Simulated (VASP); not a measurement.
# MgI2 (R-3m) in VASP: single point with HSE06

Aim: the single point of MgI2 with HSE06.

Everything below comes from runs of VASP 6.6.1. Logs are shortened: lines on timing, memory, paths and dates and some standing lists are left out, and cuts for length are marked.

**1. The cell of the first run**

The structure is trigonal, space group R-3m (No. 166). Conventional cell: a = 4.157 Å, b = 4.157 Å, c = 20.677 Å, α = 90.00°, β = 90.00°, γ = 120.00°. Within 3.8 Å of Mg (site symmetry -3m) lie 6 I at 2.92 Å. I (site symmetry 3m) has 3 Mg at 2.92 Å within 3.8 Å.

**2. Single point, HSE06**

POSCAR reads:

```
MgI2
1.0
    2.0786779653      1.2001252828      6.8923459395
   -2.0786779653      1.2001252828      6.8923459395
    0.0000000000     -2.4002505656      6.8923459395
Mg I
1 2
Direct
    0.0000000000      0.0000000000      0.0000000000
    0.2526882635      0.2526882635      0.2526882635
    0.7473117365      0.7473117365      0.7473117365
```

INCAR.step1 reads:

```
SYSTEM = MgI2
  PREC = Accurate
  ENCUT = 520
  EDIFF = 1E-5
  ISMEAR = 0
  SIGMA = 0.01
  LREAL = .FALSE.
  LASPH = .TRUE.
  NELM = 100
  ALGO = Normal
  ISIF = 2
  LWAVE = .TRUE.
  LCHARG = .FALSE.
  NBANDS = 15
  GGA = PE
```

INCAR.step2 reads:

```
SYSTEM = MgI2
  PREC = Accurate
  ENCUT = 520
  EDIFF = 1E-6
  ISMEAR = 0
  SIGMA = 0.01
  LREAL = .FALSE.
  LASPH = .TRUE.
  NELM = 100
  ALGO = Normal
  ISIF = 2
  LWAVE = .FALSE.
  LCHARG = .FALSE.
  GGA = PE
  LHFCALC = .TRUE.
  HFSCREEN = 0.2079
  PRECFOCK = Normal
  NBANDS = 15
  ISTART = 1
```

KPOINTS reads:

```
regular mesh
0
G
  4 4 4
  0 0 0
```

Potentials or basis: VASP PAW PBE potentials, release 64 (Mg, I).

Run with:

```
$ cat potpaw_PBE.64/Mg/POTCAR potpaw_PBE.64/I/POTCAR > POTCAR
$ cp INCAR.step1 INCAR
$ mpirun -np 1 vasp_std > vasp.out
$ cp INCAR.step2 INCAR
$ mpirun -np 1 vasp_std > vasp.out
```

OUTCAR:

```text
SYSTEM = MgI2
   PREC = Accurate
   ENCUT = 520
   EDIFF = 1E-6
   ISMEAR = 0
   LREAL = .FALSE.
   LASPH = .TRUE.
   NELM = 100
   ISIF = 2
   GGA = PE
   LHFCALC = .TRUE.
   HFSCREEN = 0.2079
   PRECFOCK = Normal
   ISTART = 1

 ion  position               nearest neighbor table
   1  0.000  0.000  0.000-   3 2.92   2 2.92   3 2.92   3 2.92   2 2.92   2 2.92
   2  0.253  0.253  0.253-   1 2.92   1 2.92   1 2.92
   3  0.747  0.747  0.747-   1 2.92   1 2.92   1 2.92

  LATTYP: Found a trigonal (rhomboedric) cell.
 ALAT       =     7.2983309960
 COS(alpha) =     0.8377602348

  Lattice vectors:

 A1 = (   2.0786779653,   1.2001252828,   6.8923459395)
 A2 = (  -2.0786779653,   1.2001252828,   6.8923459395)
 A3 = (   0.0000000000,  -2.4002505656,   6.8923459395)

Analysis of symmetry for initial positions (statically):
=====================================================================
 Subroutine PRICEL returns:
 Original cell was already a primitive cell.

 Routine SETGRP: Setting up the symmetry group for a
 trigonal (rhombohedral) supercell.

 Subroutine GETGRP returns: Found 12 space group operations
 (whereof 12 operations were pure point group operations)
 out of a pool of 12 trial point group operations.

The static configuration has the point symmetry D_3d.

Analysis of symmetry for dynamics (positions and initial velocities):
=====================================================================
 Subroutine PRICEL returns:
 Original cell was already a primitive cell.

 Routine SETGRP: Setting up the symmetry group for a
 trigonal (rhombohedral) supercell.

 Subroutine GETGRP returns: Found 12 space group operations
 (whereof 12 operations were pure point group operations)
 out of a pool of 12 trial point group operations.

The dynamic configuration has the point symmetry D_3d.

 Subroutine INISYM returns: Found 12 space group operations
 (whereof 12 operations are pure point group operations),
 and found     1 'primitive' translations

----------------------------------------------------------------------------------------

                                     Primitive cell

  volume of cell :     103.1649

  direct lattice vectors                    reciprocal lattice vectors
     2.078677965  1.200125283  6.892345940     0.240537499  0.138874390  0.048362827
    -2.078677965  1.200125283  6.892345940    -0.240537499  0.138874390  0.048362827
     0.000000000 -2.400250566  6.892345940     0.000000000 -0.277748780  0.048362827

  length of vectors
     7.298330996  7.298330996  7.298330996     0.281927913  0.281927913  0.281927913

  position of ions in fractional coordinates (direct lattice)
     0.000000000  0.000000000  0.000000000
     0.252688263  0.252688263  0.252688263
     0.747311737  0.747311737  0.747311737

  ion indices of the primitive-cell ions
   primitive index   ion index
                 1           1
                 2           2
                 3           3

----------------------------------------------------------------------------------------

 KPOINTS: regular mesh

Automatic generation of k-mesh.
 Grid dimensions read from file:
 generate k-points for:    4    4    4

 Generating k-lattice:

  Cartesian coordinates                     Fractional coordinates (reciprocal lattice)
     0.060134375  0.034718598  0.012090707     0.250000000 -0.000000000  0.000000000
    -0.060134375  0.034718598  0.012090707    -0.000000000  0.250000000  0.000000000
     0.000000000 -0.069437195  0.012090707     0.000000000  0.000000000  0.250000000

  Length of vectors
     0.070481978  0.070481978  0.070481978

  Shift w.r.t. Gamma in fractional coordinates (k-lattice)
     0.000000000  0.000000000  0.000000000

 Subroutine IBZKPT returns following result:
 ===========================================

 Found     13 irreducible k-points:

 Following reciprocal coordinates:
            Coordinates               Weight
  0.000000  0.000000  0.000000      1.000000
  0.250000 -0.000000  0.000000      6.000000
  0.500000 -0.000000  0.000000      3.000000
  0.250000  0.250000  0.000000      6.000000
  0.500000  0.250000  0.000000     12.000000
 -0.250000  0.250000  0.000000      6.000000
  0.500000  0.500000  0.000000      3.000000
  0.250000  0.250000  0.250000      2.000000
  0.500000  0.250000  0.250000      6.000000
 -0.250000  0.250000  0.250000      6.000000
  0.500000  0.500000  0.250000      6.000000
 -0.250000  0.500000  0.250000      6.000000
  0.500000  0.500000  0.500000      1.000000
   k-points           NKPTS =     13   k-points in BZ     NKDIM =     64   number of bands    NBANDS=     15
   number of dos      NEDOS =    301   number of ions     NIONS =      3
   total plane-waves  NPLWV = 157464
   dimension x,y,z NGX =    54 NGY =   54 NGZ =   54
   dimension x,y,z NGXF=   108 NGYF=  108 NGZF=  108
   ions per type =               1   2
   NGX,Y,Z   is equivalent  to a cutoff of  12.30, 12.30, 12.30 a.u.
   NGXF,Y,Z  is equivalent  to a cutoff of  24.60, 24.60, 24.60 a.u.
 SYSTEM =  MgI2
   PREC   = accura    normal or accurate (medium, high low for compatibility)
   ISTART =      1    job   : 0-new  1-cont  2-samecut
   ICHARG =      0    charge: 1-file 2-atom 10-const
   ISPIN  =      1    spin polarized calculation?
   LNONCOLLINEAR =      F non collinear calculations
   LSORBIT =      F    spin-orbit coupling
   LASPH  =      T    aspherical Exc in radial PAW
   ENCUT  =  520.0 eV  38.22 Ry    6.18 a.u.  13.57 13.57 13.57*2*pi/ulx,y,z
   NELM   =    100;   NELMIN=  2; NELMDL=  0     # of ELM steps
   EDIFF  = 0.1E-05   stopping-criterion for ELM
   LREAL  =      F    real-space projection
   EDIFFG = 0.1E-04   stopping-criterion for IOM
   NSW    =      0    number of steps for IOM
   IBRION =     -1    ionic relax: 0-MD 1-quasi-New 2-CG
   NFREE  =      0    steps in history (QN), initial steepest desc. (CG)
   ISIF   =      2    stress and relaxation
   ISYM   =      3    0-nonsym 1-usesym 2-fastsym
   POTIM  = 0.5000    time-step for ionic-motion
   TEBEG  =    0.0;   TEEND  =   0.0 temperature during run
   PSTRESS=    0.0 pullay stress
   NELECT =      16.0000    total number of electrons
   NUPDOWN=      -1.0000    fix difference up-down
   EMIN   =  10.00;   EMAX   =-10.00  energy-range for DOS
   EFERMI =   0.00;   METHOD = LEGACY
   ISMEAR =     0;   SIGMA  =   0.01  broadening in eV -4-tet -1-fermi 0-gaus
   EFERMI_NEDOS =   21; number of points for ismear=-14 and -15
   IALGO  =     38    algorithm
   IMIX   =      1    mixing-type and parameters
     AMIX     =   0.40;   BMIX     =  1.00
     AMIX_MAG =   1.60;   BMIX_MAG =  1.00
  volume/ion in A,a.u.               =      34.39       232.06
  Fermi-wavevector in a.u.,A,eV,Ry     =   0.879571  1.662148 10.526076  0.773645
  Thomas-Fermi vector in A             =   1.999813
   LORBIT       =      0    0 simple, 1 ext, 2 COOP (PROOUT), +10 PAW based schemes
   GGA     = PE    functional components
   LHFCALC =     T    Hartree Fock is set to
   PRECFOCK=normal    Normal, Fast or Accurate (Low or Medium for compatibility)
   ENCUT4O =  -1.0   cutoff for four orbital integrals eV
   NKREDX  =     1    reduce k-point grid by
   NKREDY  =     1    reduce k-point grid by
   NKREDZ  =     1    reduce k-point grid by
   AEXX    =    0.2500 exact exchange contribution
   HFSCREEN=    0.2079 screening length (either q_TF or 0.3 A-1)
   HFSCREENC=   0.2079 screening length for correlation (either q_TF or 0.3 A-1)
   ENCUTFOCK=  -1.0 apply spherical cutoff to Coloumb kernel
   IVDW    =     0    specifies the selected vdW correction
   LEPSILON=     F    determine dielectric tensor
   LRPA    =     F    only Hartree local field effects (RPA)
 non-spin polarized calculation
 Gauss-broadening in eV      SIGMA  =   0.01
  energy-cutoff  :      520.00
  volume of cell :      103.16
 maximum number of plane-waves:      2809
  NGX = 42; NGY = 42; NGZ = 42

 number of electron      16.0000000 magnetization

 Free energy of the ion-electron system (eV)
  ---------------------------------------------------
  ext. energy  EPLUGINS =         0.00000000
  ---------------------------------------------------
  free energy    TOTEN  =        -9.16967334 eV

  energy without entropy =       -9.16967334  energy(sigma->0) =       -9.16967334

 E-fermi :   1.6798     XC(G=0):  -6.8580

 val. band max:        1.5738158786   @ k =   0.0000   0.0000   0.0000
 cond. band min:       5.7475890165   @ k =   0.5000   0.5000   0.0000
 fundamental gap:      4.1737731379
 Fermi energy:         1.6797766904

 k-point     1 :       0.0000    0.0000    0.0000
  band No.  band energies     occupation
      1     -11.5247      2.00000
      2     -10.7327      2.00000
      3      -2.2117      2.00000
      4       1.0997      2.00000
      5       1.0997      2.00000
      6       1.5176      2.00000
      7       1.5176      2.00000
      8       1.5738      2.00000
      9       6.2606      0.00000
     10       7.2798      0.00000
     11       9.1716      0.00000
     12       9.1716      0.00000
     13      10.2941      0.00000
     14      10.5001      0.00000
     15      10.5001      0.00000

 k-point     2 :       0.2500   -0.0000    0.0000
  band No.  band energies     occupation
      1     -11.1846      2.00000
      2     -10.5882      2.00000
      3      -1.7592      2.00000
      4      -0.6423      2.00000
      5      -0.1266      2.00000
      6       0.6429      2.00000
      7       1.1726      2.00000
      8       1.2234      2.00000
      9       7.0595      0.00000
     10       8.2061      0.00000
     11       9.2686      0.00000
     12       9.7164      0.00000
     13      10.1303      0.00000
     14      10.7919      0.00000
     15      11.7043      0.00000

 k-point     3 :       0.5000   -0.0000    0.0000
  band No.  band energies     occupation
      1     -10.6655      2.00000
      2     -10.5603      2.00000
      3      -2.1833      2.00000
      4      -1.5431      2.00000
      5      -0.1521      2.00000
      6       0.2714      2.00000
      7       0.2773      2.00000
      8       0.8500      2.00000
      9       6.3512      0.00000
     10       7.9857      0.00000
     11       8.9523      0.00000
     12       9.6994      0.00000
     13      10.4402      0.00000
     14      11.5383      0.00000
     15      11.8310      0.00000

 k-point     4 :       0.2500    0.2500    0.0000
  band No.  band energies     occupation
      1     -11.1700      2.00000
      2     -10.6062      2.00000
      3      -1.7496      2.00000
      4      -0.7858      2.00000
      5      -0.0020      2.00000
      6       0.5321      2.00000
      7       1.3171      2.00000
      8       1.3452      2.00000
      9       6.8905      0.00000
     10       7.8000      0.00000
     11       9.1840      0.00000
     12       9.9628      0.00000
     13      10.0534      0.00000
     14      11.0937      0.00000
     15      11.6026      0.00000
[... 109 lines left out ...]
 k-point    11 :       0.5000    0.5000    0.2500
  band No.  band energies     occupation
      1     -11.0728      2.00000
      2     -10.7243      2.00000
      3      -1.5533      2.00000
      4      -0.8682      2.00000
      5       0.4080      2.00000
      6       0.5293      2.00000
      7       0.7541      2.00000
      8       1.3210      2.00000
      9       6.8827      0.00000
     10       8.2513      0.00000
     11       8.6607      0.00000
     12       9.8030      0.00000
     13       9.8778      0.00000
     14      10.7764      0.00000
     15      11.1657      0.00000

 k-point    12 :      -0.2500    0.5000    0.2500
  band No.  band energies     occupation
      1     -10.6819      2.00000
      2     -10.5451      2.00000
      3      -2.0351      2.00000
      4      -1.4698      2.00000
      5      -0.5347      2.00000
      6       0.0178      2.00000
      7       0.6929      2.00000
      8       0.7276      2.00000
      9       6.7858      0.00000
     10       7.9320      0.00000
     11       9.2102      0.00000
     12       9.7647      0.00000
     13      10.5336      0.00000
     14      10.5976      0.00000
     15      12.1951      0.00000

 k-point    13 :       0.5000    0.5000    0.5000
  band No.  band energies     occupation
      1     -11.3590      2.00000
      2     -10.9500      2.00000
      3      -1.2939      2.00000
      4       0.0746      2.00000
      5       1.2065      2.00000
      6       1.2065      2.00000
      7       1.3917      2.00000
      8       1.3917      2.00000
      9       7.2310      0.00000
     10       7.4573      0.00000
     11       9.3543      0.00000
     12       9.3543      0.00000
     13      10.6879      0.00000
     14      10.7323      0.00000
     15      10.7323      0.00000

------------------------ aborting loop because EDIFF is reached ----------------------------------------

  FORCE on cell =-STRESS in cart. coord.  units (eV):
  Direction    XX          YY          ZZ          XY          YZ          ZX
  --------------------------------------------------------------------------------------
  -------------------------------------------------------------------------------------
  Total        0.2651113      0.2651113      0.2469355      0.0000000      0.0000000      0.0000000
  in kB        4.1172455      4.1172455      3.8349707      0.0000000      0.0000000      0.0000000
  external PRESSURE =       4.0231539 kB  Pullay stress =       0.0000000 kB

 VOLUME and BASIS-vectors are now :
 -----------------------------------------------------------------------------
  energy-cutoff  :      520.00
  volume of cell :      103.16
      direct lattice vectors                 reciprocal lattice vectors
     2.078677965  1.200125283  6.892345940     0.240537499  0.138874390  0.048362827
    -2.078677965  1.200125283  6.892345940    -0.240537499  0.138874390  0.048362827
     0.000000000 -2.400250566  6.892345940     0.000000000 -0.277748780  0.048362827

 POSITION                                       TOTAL-FORCE (eV/Angst)
 -----------------------------------------------------------------------------------
      0.00000      0.00000      0.00000         0.000000     -0.000000     -0.000000
      0.00000      0.00000      5.22484        -0.000000      0.000000      0.133199
      0.00000      0.00000     15.45219        -0.000000     -0.000000     -0.133199
 -----------------------------------------------------------------------------------
    total drift:                               -0.000000      0.000000     -0.000000

  FREE ENERGIE OF THE ION-ELECTRON SYSTEM (eV)
  ---------------------------------------------------
  free  energy   TOTEN  =        -9.1696733395 eV

  energy  without entropy=       -9.1696733395  energy(sigma->0) =       -9.16967334
```

It took 49 min on 1 thread of Intel Xeon Platinum 8488C (Sapphire Rapids), shared host; peak memory 0.52 GiB.

What came out:

* Free energy: -9.1697 eV
* Pressure: 0.4 GPa
* Largest force: 0.133 eV/Å
* Band gap on the k mesh: 4.17 eV (least direct gap 4.62 eV)

Forces in eV/Å, atoms in the order of the input:
```
Mg   0.000  0.000  0.000
I    0.000  0.000  0.133
I    0.000  0.000 -0.133
```

Caveat: the k points lie up to 0.44 Å⁻¹ apart; the PAW data sets were made with another functional, which shifts forces and pressure a little; spin-orbit coupling is left out, which moves the levels of the heavy elements. A k mesh can miss the band edges.
